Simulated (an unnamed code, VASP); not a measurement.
**Ca2I in VASP and in the unnamed code**

```
CELL_PARAMETERS angstrom
0.00000 3.89491 3.89491
3.89491 0.00000 3.89491
3.89491 3.89491 0.00000
ATOMIC_POSITIONS crystal
Ca 0.25000 0.25000 0.25000
Ca 0.75000 0.75000 0.75000
I 0.00000 0.00000 0.00000
```

Alike in both runs: functional PBE; k mesh 4 × 4 × 4; occupations gaussian, width 0.1 eV; no spin polarisation.

The unnamed code relaxed the structure, and its values are those at the end. VASP's run is a single point on that final structure, the one shown.

```csv
,VASP,unnamed code
version,VASP 6.6.1,unnamed code
potentials or method,"VASP PAW PBE potentials, release 64 (Ca_sv, I)","scalar-relativistic, plane waves, PAW"
plane-wave cutoff (eV),520,420
valence electrons in the cell,27,37
```

The unnamed code gave:

| Property | Result |
| --- | --- |
| gap on the k mesh at the Fermi level (eV) | none |
| pressure (GPa) | 0.2 |

Task: Estimate VASP's values.

Result: gap on the k mesh at the Fermi level (eV): none; pressure (GPa): 0.3.

A gap of «none» marks a metal or a gap that the smearing closes. VASP's potentials hold 27 valence electrons a cell and the unnamed code's 37, so a difference there can come from the potentials and not from the codes.

Neither program's run includes spin-orbit coupling.

Time and hardware:

- unnamed code: 12 s of wall time on 1 thread of an Intel Xeon Platinum 8259CL (Skylake/Cascade Lake), started by `dft run input.yaml --threads 1 --pin off --max-ram 2560MiB --backend cpu --events-out ev --progress --plain --runs-dir out`.

Each run was timed once on a shared host, so it is rough. The unnamed code's time covers its whole relaxation, of 4 steps. The unnamed code was a development build. These times show the scale of the cost.
